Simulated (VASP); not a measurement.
Input of a VASP 6.6.1 run:

File INCAR:

```
ALGO = Normal ; EDIFF = 1E-7
EDIFFG = -0.01 ; ENCUT = 600
GGA = PE ; IBRION = 2
ISIF = 4 ; ISMEAR = 0
LASPH = T ; LCHARG = F
LREAL = F ; LWAVE = F
NELM = 60 ; NSW = 60
PREC = Accurate ; SIGMA = 0.05
```

Contents of KPOINTS:

```
k-points
0
Gamma
  8 8 4
```

POSCAR

```
LaFePO
1.0
    3.9588365437      0.0000000000      0.0000000000
    0.0000000000      3.9588365437      0.0000000000
    0.0000000000      0.0000000000      8.5580248819
La Fe P O
2 2 2 2
Direct
    0.5000000000      0.0000000000      0.1513722619
    0.0000000000      0.5000000000      0.8486277381
    0.0000000000      0.0000000000      0.5000000000
    0.5000000000      0.5000000000      0.5000000000
    0.5000000000      0.0000000000      0.6234335405
    0.0000000000      0.5000000000      0.3765664595
    0.0000000000      0.0000000000      0.0000000000
    0.5000000000      0.5000000000      0.0000000000
```

Potentials or basis: VASP PAW PBE potentials, release 64 (La, Fe, P, O).

Command:

```sh
$ cat potpaw_PBE.64/La/POTCAR potpaw_PBE.64/Fe/POTCAR potpaw_PBE.64/P/POTCAR potpaw_PBE.64/O/POTCAR > POTCAR
$ mpirun -np 1 vasp_std > vasp.out
```

(1) Predict the band gap on the k mesh.

Answers

(1) zero (bands 30 and 31 overlap by 0.57 eV).

Caveat: spin-orbit coupling is left out, which moves the levels of the heavy elements; the run has no spin polarisation.

Time and hardware: the PBE cell relaxation behind this (8 atoms in its input) took 32 min of wall time on one MPI rank of Intel Xeon 8259CL. The host was shared with other jobs, which can slow a run.
